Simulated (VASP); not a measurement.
# GaSbAs2 (P-4m2) in VASP: a series of runs

Runs on GaSbAs2. Level: PBE. Tasks: relaxation of shape and atoms at fixed volume, relaxation of cell and atoms.

Everything below comes from runs of VASP 6.6.1. Logs are shortened: lines on timing, memory, paths and dates and some standing lists are left out, and cuts for length are marked.

## 1. The cell of the first run

It takes space group P-4m2 (No. 115, tetragonal). Conventional cell: a = 4.216 Å, b = 4.216 Å, c = 6.644 Å, α = 90.00°, β = 90.00°, γ = 90.00°. Ga (site symmetry -4m2) has 4 As at 2.54 Å within 3.4 Å. Within 3.7 Å of Sb (site symmetry -4m2) lie 4 As at 2.84 Å. As (site symmetry 2mm) has 2 Ga at 2.54 Å and 2 Sb at 2.84 Å within 3.4 Å.

## 2. Relaxation of shape and atoms at fixed volume, PBE (29.53 Å³/atom)

Input file INCAR:

```
ALGO = Normal
EDIFF = 1E-7
EDIFFG = -0.001
ENCUT = 600
GGA = PE
IBRION = 2
ISIF = 4
ISMEAR = -1
LASPH = True
LCHARG = False
LREAL = False
LWAVE = False
NELM = 100
NSW = 80
PREC = Accurate
SIGMA = 0.15
```

Input file KPOINTS:

```
k-points
0
Gamma
  10 10 6
```

Input file POSCAR:

```
GaSbAs2
1.0
    4.2163448128      0.0000000000      0.0000000000
    0.0000000000      4.2163448128      0.0000000000
    0.0000000000      0.0000000000      6.6442114017
Ga Sb As
1 1 2
Direct
    0.5000000000      0.5000000000      0.0000000000
    0.0000000000      0.0000000000      0.5000000000
    0.5000000000      0.0000000000      0.7863893365
    0.0000000000      0.5000000000      0.2136106635
```

Potentials or basis: VASP PAW PBE potentials, release 64 (Ga_d, Sb, As).

Command:

```console
$ cat potpaw_PBE.64/Ga_d/POTCAR potpaw_PBE.64/Sb/POTCAR potpaw_PBE.64/As/POTCAR > POTCAR
$ mpirun -np 1 vasp_std > vasp.out
```

OUTCAR:

```text
EDIFF = 1E-7
   EDIFFG = -0.001
   ENCUT = 600
   GGA = PE
   IBRION = 2
   ISIF = 4
   ISMEAR = -1
   LASPH = True
   LREAL = False
   NELM = 100
   NSW = 80
   PREC = Accurate

 ion  position               nearest neighbor table
   1  0.500  0.500  0.000-   3 2.54   4 2.54   3 2.54   4 2.54
   2  0.000  0.000  0.500-   3 2.84   4 2.84   4 2.84   3 2.84
   3  0.500  0.000  0.786-   1 2.54   1 2.54   2 2.84   2 2.84
   4  0.000  0.500  0.214-   1 2.54   1 2.54   2 2.84   2 2.84

  LATTYP: Found a simple tetragonal cell.
 ALAT       =     4.2163448128
 C/A-ratio  =     1.5758225896

  Lattice vectors:

 A1 = (   4.2163448128,   0.0000000000,   0.0000000000)
 A2 = (   0.0000000000,   4.2163448128,   0.0000000000)
 A3 = (   0.0000000000,   0.0000000000,   6.6442114017)

Analysis of symmetry for initial positions (statically):
=====================================================================
 Subroutine PRICEL returns:
 Original cell was already a primitive cell.

 Routine SETGRP: Setting up the symmetry group for a
 simple tetragonal supercell.

 Subroutine GETGRP returns: Found  8 space group operations
 (whereof  8 operations were pure point group operations)
 out of a pool of 16 trial point group operations.

The static configuration has the point symmetry D_2d.

Analysis of symmetry for dynamics (positions and initial velocities):
=====================================================================
 Subroutine PRICEL returns:
 Original cell was already a primitive cell.

 Routine SETGRP: Setting up the symmetry group for a
 simple tetragonal supercell.

 Subroutine GETGRP returns: Found  8 space group operations
 (whereof  8 operations were pure point group operations)
 out of a pool of 16 trial point group operations.

The dynamic configuration has the point symmetry D_2d.

 Subroutine INISYM returns: Found  8 space group operations
 (whereof  8 operations are pure point group operations),
 and found     1 'primitive' translations

----------------------------------------------------------------------------------------

                                     Primitive cell

  volume of cell :     118.1179

  direct lattice vectors                    reciprocal lattice vectors
     4.216344813  0.000000000  0.000000000     0.237172253  0.000000000  0.000000000
     0.000000000  4.216344813  0.000000000     0.000000000  0.237172253  0.000000000
[... 99 lines left out ...]
   PSTRESS=    0.0 pullay stress
   NELECT =      28.0000    total number of electrons
   NUPDOWN=      -1.0000    fix difference up-down
   EMIN   =  10.00;   EMAX   =-10.00  energy-range for DOS
   EFERMI =   0.00;   METHOD = LEGACY
   ISMEAR =    -1;   SIGMA  =   0.15  broadening in eV -4-tet -1-fermi 0-gaus
   EFERMI_NEDOS =   21; number of points for ismear=-14 and -15
   IALGO  =     38    algorithm
   IMIX   =      4    mixing-type and parameters
     AMIX     =   0.40;   BMIX     =  1.00
     AMIX_MAG =   1.60;   BMIX_MAG =  1.00
  volume/ion in A,a.u.               =      29.53       199.27
  Fermi-wavevector in a.u.,A,eV,Ry     =   1.013185  1.914643 13.966990  1.026545
  Thomas-Fermi vector in A             =   2.146339
   LORBIT       =      0    0 simple, 1 ext, 2 COOP (PROOUT), +10 PAW based schemes
   GGA     = PE    functional components
   LHFCALC =     F    Hartree Fock is set to
   AEXX    =    0.0000 exact exchange contribution
   IVDW    =     0    specifies the selected vdW correction
   LEPSILON=     F    determine dielectric tensor
   LRPA    =     F    only Hartree local field effects (RPA)
 conjugate gradient relaxation of ions
 non-spin polarized calculation
  energy-cutoff  :      600.00
  volume of cell :      118.12
 maximum number of plane-waves:      3978
 NGX is ok and might be reduce to    36
   NGX = 17   NGY = 17   NGZ = 27

--------------------------------------- Ionic step        1  -------------------------------------------

 number of electron      27.9999990 magnetization

 Free energy of the ion-electron system (eV)
  ---------------------------------------------------
  ext. energy  EPLUGINS =         0.00000000
  ---------------------------------------------------
  free energy    TOTEN  =       -16.11813519 eV

  energy without entropy =      -15.97324447  energy(sigma->0) =      -16.04568983

------------------------ aborting loop because EDIFF is reached ----------------------------------------

  FORCE on cell =-STRESS in cart. coord.  units (eV):
  Direction    XX          YY          ZZ          XY          YZ          ZX
  --------------------------------------------------------------------------------------
  -------------------------------------------------------------------------------------
  Total       -0.5172528     -0.5172528     -0.7304100      0.0000000      0.0000000      0.0000000
  in kB       -7.0161326     -7.0161326     -9.9074431      0.0000000      0.0000000      0.0000000
  external PRESSURE =      -7.9799028 kB  Pullay stress =       0.0000000 kB
[... 215 lines left out ...]
--------------------------------------- Ionic step        7  -------------------------------------------

 number of electron      27.9999995 magnetization

 Free energy of the ion-electron system (eV)
  ---------------------------------------------------
  ext. energy  EPLUGINS =         0.00000000
  ---------------------------------------------------
  free energy    TOTEN  =       -16.11902396 eV

  energy without entropy =      -15.97432992  energy(sigma->0) =      -16.04667694

 E-fermi :   3.8798     XC(G=0):  -8.7114

 val. band max:        3.8598961984   @ k =   0.2000   0.2000   0.0000
 cond. band min:       3.8806307769   @ k =   0.5000   0.5000   0.1667
 fundamental gap:      0.0207345785
 Fermi energy:         3.8797971904

 k-point     1 :       0.0000    0.0000    0.0000
  band No.  band energies     occupation
      1     -11.4030      2.00000
      2     -11.3595      2.00000
      3     -11.3595      2.00000
      4     -11.3346      2.00000
      5     -11.2980      2.00000
      6      -8.8559      2.00000
[... 481 lines left out ...]
      5     -11.2999      2.00000
      6      -8.5505      2.00000
[... 10 lines left out ...]
     17       5.4772      0.00005
     18       5.9816      0.00000

 [... further k-points ...]

------------------------ aborting loop because EDIFF is reached ----------------------------------------

  FORCE on cell =-STRESS in cart. coord.  units (eV):
  Direction    XX          YY          ZZ          XY          YZ          ZX
  --------------------------------------------------------------------------------------
  -------------------------------------------------------------------------------------
  Total       -0.4963463     -0.4963463     -0.4973127      0.0000000      0.0000000      0.0000000
  in kB       -6.7325514     -6.7325514     -6.7456596      0.0000000      0.0000000      0.0000000
  external PRESSURE =      -6.7369208 kB  Pullay stress =       0.0000000 kB
[... 19 lines left out ...]
  FREE ENERGIE OF THE ION-ELECTRON SYSTEM (eV)
  ---------------------------------------------------
  free  energy   TOTEN  =       -16.1190239578 eV

  energy  without entropy=      -15.9743299243  energy(sigma->0) =      -16.04667694

 reached required accuracy - stopping structural energy minimisation
```

Wall time 4.4 min (1 thread of Intel Xeon 6975P-C (Granite Rapids), shared host); peak memory 0.46 GiB.

Results:

- Free energy: -16.1190 eV
- Energy gained by relaxing: 0.2 meV/atom
- Ionic steps: 7
- Pressure after relaxing: -0.7 GPa
- Band gap on the k mesh: zero (bands 14 and 15 overlap by 1.35 eV)

The path:
| step | energy change (eV) | largest force (eV/Å) | pressure (GPa) | volume (Å³) |
| --- | --- | --- | --- | --- |
| 1 | 0.0000 | 0.0345 | -0.80 | 118.12 |
| 2 | -0.0004 | 0.0198 | -0.76 | 118.12 |
| 3 | -0.0008 | 0.0145 | -0.68 | 118.12 |
| 4 | -0.0008 | 0.0163 | -0.68 | 118.12 |
| 5 | -0.0009 | 0.0096 | -0.67 | 118.12 |
| 6 | -0.0009 | 0.0025 | -0.67 | 118.12 |
| 7 | -0.0009 | 0.0003 | -0.67 | 118.12 |

Final structure:
```
CELL_PARAMETERS angstrom
4.23202 0.00000 0.00000
0.00000 4.23202 0.00000
0.00000 0.00000 6.59508
ATOMIC_POSITIONS crystal
Ga 0.50000 0.50000 0.00000
Sb 0.00000 0.00000 0.50000
As 0.50000 0.00000 0.78589
As 0.00000 0.50000 0.21411
```

Caveat: spin-orbit coupling is left out, which moves the levels of the heavy elements.

## 3. Relaxation of cell and atoms, PBE, target pressure 15 GPa, at which the enthalpy is minimised

This run uses another cell than the first one, of 22.69 Å³/atom.

Input file INCAR:

```
ALGO     = Normal         # electronic algorithm
EDIFF    = 1E-6           # SCF threshold, eV
EDIFFG   = -0.001         # ionic threshold
ENCUT    = 600            # plane-wave cutoff, eV
GGA      = PE             # functional
IBRION   = 2              # ionic algorithm
ISIF     = 3              # what is computed and relaxed
ISMEAR   = -1             # smearing method
LASPH    = T              # aspherical terms in the spheres
LCHARG   = F              # write CHGCAR
LREAL    = F              # projectors in reciprocal space
LWAVE    = F              # write WAVECAR
NELM     = 80             # most SCF steps
NSW      = 80             # ionic steps
PREC     = Accurate       # precision mode
PSTRESS  = 150.0        
SIGMA    = 0.15           # smearing width, eV
```

Input file KPOINTS:

```
k-points
0
Gamma
  12 12 6
```

Input file POSCAR:

```
GaSbAs2
1.0
    3.6842564886      0.0000000000      0.0000000000
    0.0000000000      3.6842564886      0.0000000000
    0.0000000000      0.0000000000      6.6857418248
Ga Sb As
1 1 2
Direct
    0.5000000000      0.5000000000      0.0000000000
    0.0000000000      0.0000000000      0.5000000000
    0.5000000000      0.0000000000      0.7832824352
    0.0000000000      0.5000000000      0.2167175648
```

Potentials or basis: VASP PAW PBE potentials, release 64 (Ga_d, Sb, As).

Command:

```console
$ cat potpaw_PBE.64/Ga_d/POTCAR potpaw_PBE.64/Sb/POTCAR potpaw_PBE.64/As/POTCAR > POTCAR
$ mpirun -np 1 vasp_std > vasp.out
```

Run time: 5.4 min. Hardware: 1 thread of Intel Xeon 6975P-C (Granite Rapids), shared host; peak memory 0.43 GiB.

It converged, with:

| Item | Value |
| --- | --- |
| Free energy | -15.1706 eV |
| Relaxed volume | 22.72 Å³/atom |
| Relaxed cell | a = 3.684 Å, b = 3.684 Å, c = 6.698 Å, α = 90.00°, β = 90.00°, γ = 90.00° |
| Space group after relaxing (to 0.1 Å) | P-4m2 (No. 115) |
| Energy change on relaxing (the run minimises the enthalpy) | -3.5 meV/atom |
| Ionic steps | 12 |
| Pressure after relaxing | 15.0 GPa |
| Band gap on the k mesh | zero (bands 14 and 15 overlap by 2.41 eV) |

The path:
```tsv
step	energy change (eV)	largest force (eV/Å)	pressure (GPa)	volume (Å³)
1	0.0000	0.0040	15.21	90.75
2	-0.0368	0.0028	14.72	91.14
3	-0.0173	0.0006	14.98	90.93
4	-0.0169	0.0010	14.99	90.93
5	-0.0153	0.0022	15.02	90.91
6	-0.0140	0.0043	15.02	90.90
7	-0.0135	0.0047	15.02	90.89
8	-0.0166	0.0028	14.95	90.93
9	-0.0148	0.0039	14.99	90.91
10	-0.0144	0.0006	14.99	90.90
11	-0.0140	0.0022	14.99	90.90
12	-0.0141	0.0008	15.00	90.90
```

Final structure:
```cif
data_structure
_symmetry_space_group_name_H-M 'P 1'
_symmetry_Int_Tables_number 1
_cell_length_a 3.6839
_cell_length_b 3.6839
_cell_length_c 6.6982
_cell_angle_alpha 90.000
_cell_angle_beta 90.000
_cell_angle_gamma 90.000
_cell_volume 90.90
loop_
_atom_site_label
_atom_site_type_symbol
_atom_site_fract_x
_atom_site_fract_y
_atom_site_fract_z
_atom_site_occupancy
Ga1 Ga 0.50000 0.50000 0.00000 1
Sb1 Sb 0.00000 0.00000 0.50000 1
As1 As 0.50000 0.00000 0.78324 1
As2 As 0.00000 0.50000 0.21676 1
```

Levels at points of the mesh, in eV from the Fermi level:
| k point | band 12 | band 13 | band 14 | band 15 | band 16 | band 17 |
| --- | --- | --- | --- | --- | --- | --- |
| (0.00, 0.00, 0.00) | -2.13 | -0.45 | -0.45 | 1.39 | 1.68 | 1.68 |
| (0.50, 0.00, 0.00) | -1.30 | -1.14 | 0.95 | 1.80 | 2.08 | 2.91 |
| (0.50, 0.50, 0.00) | -4.55 | -4.02 | -1.54 | -0.75 | -0.75 | 0.66 |
| (0.00, 0.00, 0.50) | -1.95 | -1.95 | 1.23 | 1.39 | 2.25 | 2.66 |
| (0.50, 0.00, 0.50) | -2.24 | -1.27 | -1.27 | -1.12 | 2.90 | 3.30 |
| (0.50, 0.50, 0.50) | -4.86 | -4.32 | 0.22 | 0.88 | 0.88 | 2.23 |

Caveat: the cell is relaxed towards a set pressure, so the run minimises the enthalpy, not the energy; spin-orbit coupling is left out, which moves the levels of the heavy elements.

The gap in the log of VASP goes by the Fermi energy; the results here count the filled bands.